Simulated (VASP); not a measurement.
Here is a VASP 6.6.1 calculation.

INCAR

```
SYSTEM = Fe
  PREC = Accurate
  ENCUT = 600
  EDIFF = 1E-6
  ISMEAR = -1
  SIGMA = 0.1
  LREAL = .FALSE.
  LASPH = .TRUE.
  NELM = 120
  ALGO = Normal
  ISIF = 2
  LWAVE = .FALSE.
  LCHARG = .TRUE.
  GGA = CA
  LELF = .TRUE.
  LVHAR = .TRUE.
  NBANDS = 23
  GGA_COMPAT = .FALSE.
```

KPOINTS

```
regular mesh
0
G
  13 13 13
  0 0 0
```

File POSCAR:

```
Fe
1.0
    0.0000000000      2.4398842954      2.4398842954
    2.4398842954      0.0000000000      2.4398842954
    2.4398842954      2.4398842954      0.0000000000
Fe
2
Direct
    0.1250000000      0.1250000000      0.1250000000
    0.8750000000      0.8750000000      0.8750000000
```

Potentials or basis: VASP PAW LDA potentials, release 64 (Fe_sv).

Launch:

```bash
$ cat potpaw_LDA.64/Fe_sv/POTCAR > POTCAR
$ mpirun -np 1 vasp_std > vasp.out
```

Problem. What does it give for the band gap on the k mesh?

Solution. Zero (band 16 reaches 8.45 eV, above the bottom of band 17 at 7.66 eV).

Problem. Estimate the pressure.

Solution. -14.7 GPa.

Caveat: the run has no spin polarisation. Spin polarisation is off, so any magnetic state and its effect on volume and gap are missing.

Timing: the LDA single point behind this (2 atoms in its input) took 74 s of wall time on one MPI rank of Intel Xeon Platinum 8488C (Sapphire Rapids). The host was shared with other jobs, which can slow a run.
